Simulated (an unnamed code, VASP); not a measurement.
## Cu: VASP beside the unnamed code

Contents of INCAR:

```
SYSTEM = Cu
ALGO     = Fast           ! electronic algorithm
EDIFF    = 1E-7           ! SCF threshold, eV
ENCUT    = 520            ! plane-wave cutoff, eV
GGA      = PE             ! functional
ISIF     = 2              ! what is computed and relaxed
ISMEAR   = 0              ! smearing method
LASPH    = .TRUE.         ! aspherical terms in the spheres
LCHARG   = .FALSE.        ! write CHGCAR
LREAL    = .FALSE.        ! projectors in reciprocal space
LWAVE    = .FALSE.        ! write WAVECAR
NBANDS   = 54             ! bands
NELM     = 80             ! most SCF steps
PREC     = Accurate       ! precision mode
SIGMA    = 0.15           ! smearing width, eV
```

File KPOINTS:

```
k-points
0
G
  12 12 12
  0 0 0
```

Contents of POSCAR:

```
Cu
1.0
   -3.6150000000      3.6150000000      0.0000000000
   -3.6150000000      0.0000000000      3.6150000000
    0.0000000000      3.6150000000      3.6150000000
Cu
8
Direct
    0.0165975104      0.0165975104     -0.0165975104
    0.5000000000      0.0000000000      0.0000000000
    0.0000000000      0.5000000000      0.0000000000
    0.0000000000      0.0000000000      0.5000000000
    0.5000000000      0.5000000000      0.0000000000
    0.5000000000      0.0000000000      0.5000000000
    0.0000000000      0.5000000000      0.5000000000
    0.5000000000      0.5000000000      0.5000000000
```

Input for the unnamed code:

```yaml
crystal:
  lattice:
    - [-3.615, 3.615, 0.0]
    - [-3.615, 0.0, 3.615]
    - [0.0, 3.615, 3.615]
  atoms:
    - { symbol: Cu, position: [0.0165975104, 0.0165975104, -0.0165975104] }
    - { symbol: Cu, position: [0.5, 0.0, 0.0] }
    - { symbol: Cu, position: [0.0, 0.5, 0.0] }
    - { symbol: Cu, position: [0.0, 0.0, 0.5] }
    - { symbol: Cu, position: [0.5, 0.5, 0.0] }
    - { symbol: Cu, position: [0.5, 0.0, 0.5] }
    - { symbol: Cu, position: [0.0, 0.5, 0.5] }
    - { symbol: Cu, position: [0.5, 0.5, 0.5] }
basis:
  ecutwfc: 420
kpoints:
  mp_grid: { grid: [12, 12, 12] }
hamiltonian:
  xc: pbe
scf:
  occupations: { method: gaussian, width: 0.15 }
output:
  forces: true
  stress: true
  eigenvalues: true
```

Alike in both runs: task single point; functional PBE; k mesh 12 × 12 × 12; occupations gaussian, width 0.15 eV; no spin polarisation.

```csv
,VASP,unnamed code
version,VASP 6.6.1,unnamed code
potentials or method,"VASP PAW PBE potentials, release 64 (Cu)","scalar-relativistic, plane waves, PAW"
plane-wave cutoff (eV),520,420
valence electrons in the cell,88,152
```

```csv
,VASP,unnamed code,unnamed code less VASP
gap on the k mesh at the Fermi level (eV),none,none,-
pressure (GPa),2.6,2.1,-0.55
rms of the force components (eV/Å),0.216,0.215,-0.0004
```

Atom by atom the forces differ by 0.000 eV/Å (rms over components). A gap of «none» marks a metal or a gap that the smearing closes. VASP's potentials hold 88 valence electrons a cell and the unnamed code's 152, so a difference there can come from the potentials and not from the codes.

Time and hardware:

|  | VASP | unnamed code |
| --- | --- | --- |
| wall time | not given | 46 s |
| run on | 1 core | 2 threads |
| processor | Intel Xeon 6975P-C (Granite Rapids) | Intel Xeon Platinum 8375C (Ice Lake) |
| launch command | `mpirun -np 1 vasp_std > vasp.out` | `dft run input.yaml --threads 2 --pin off --max-ram 5120MiB --backend cpu --events-out ev --progress --plain --runs-dir out` |

Each time is that of a single run on a shared host, so it is rough. A time includes anything else that the run computed. The unnamed code was a development build. These times show the scale of the cost.
